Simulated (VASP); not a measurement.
AgCl: single point with PBEsol

System: AgCl, a slab with vacuum.

```xyz
16
Lattice="2.7239 2.7239 0.0000 -2.7239 2.7239 0.0000 0.0000 0.0000 32.0671" Properties=species:S:1:pos:R:3 pbc="T T T"
Cl    0.0142    2.7105    6.4167
Cl    0.0121    2.7187   11.9343
Cl    0.0014    2.7177   17.3841
Cl   -0.0044    2.7210   22.8070
Cl   -2.7029    2.7172    9.2602
Cl   -2.7206    2.7210   14.6867
Cl    2.7155    2.7252   20.1377
Cl    0.0018    5.4275   25.6466
Ag    0.0130    5.4308    6.5951
Ag   -2.7086    2.7173   11.9808
Ag    0.0033    5.4433   17.4166
Ag    2.7187    2.7215   22.9073
Ag    0.0239    2.7157    9.1577
Ag    0.0058    2.7219   14.6501
Ag   -0.0100    2.7276   20.0884
Ag    0.0019    2.6986   25.4722
```

- Program: VASP 6.6.1
- Task: single point
- Functional: PBEsol
- Potentials or basis: VASP PAW PBE potentials, release 64 (Cl, Ag)
- Cutoff: 520 eV
- k mesh: 6 × 6 × 1
- Occupations: fermi-dirac, width 0.05 eV
- Spin: no spin polarisation

| Item | Value |
| --- | --- |
| Largest force | 0.029 eV/Å |
| Band gap on the k mesh | 0.80 eV (least direct gap 2.19 eV) |

Forces in eV/Å, atoms in the order of the input:
```
Cl  -0.002 -0.002  0.000
Cl   0.005 -0.002 -0.028
Cl   0.001  0.005 -0.009
Cl  -0.001  0.001 -0.017
Cl   0.002 -0.002  0.020
Cl   0.004  0.001  0.002
Cl   0.001  0.001  0.013
Cl  -0.001 -0.002  0.005
Ag   0.002  0.001 -0.001
Ag  -0.004  0.002 -0.005
Ag  -0.003 -0.002  0.000
Ag   0.000 -0.001 -0.001
Ag  -0.004  0.001  0.004
Ag  -0.005 -0.001  0.013
Ag   0.004 -0.002  0.007
Ag   0.001  0.003 -0.002
```

Levels at points of the mesh, in eV from the valence-band top:
```tsv
k point	band 69	band 70	band 71	band 72	band 73	band 74	band 75	band 76
(0.00, 0.00, 0.00)	-1.65	-1.61	-1.45	-1.39	0.80	1.08	1.64	2.18
(0.50, 0.00, 0.00)	-0.05	-0.05	-0.01	0.00	3.97	3.97	4.22	4.22
(0.00, 0.50, 0.00)	-0.05	-0.05	-0.01	0.00	3.97	3.97	4.22	4.23
(0.50, 0.50, 0.00)	-1.55	-1.55	-1.39	-1.39	2.12	2.13	2.46	2.46
```

Wall time 22 min on 1 thread of Oxide Virtual Turin-like Processor, with other jobs on the host, peak memory 0.75 GiB.

Caveat: there is no dipole correction, which matters where the two faces differ; semilocal functionals underestimate gaps, and a narrow one can read as zero; the PAW data sets were made with another functional, which shifts forces and pressure a little.
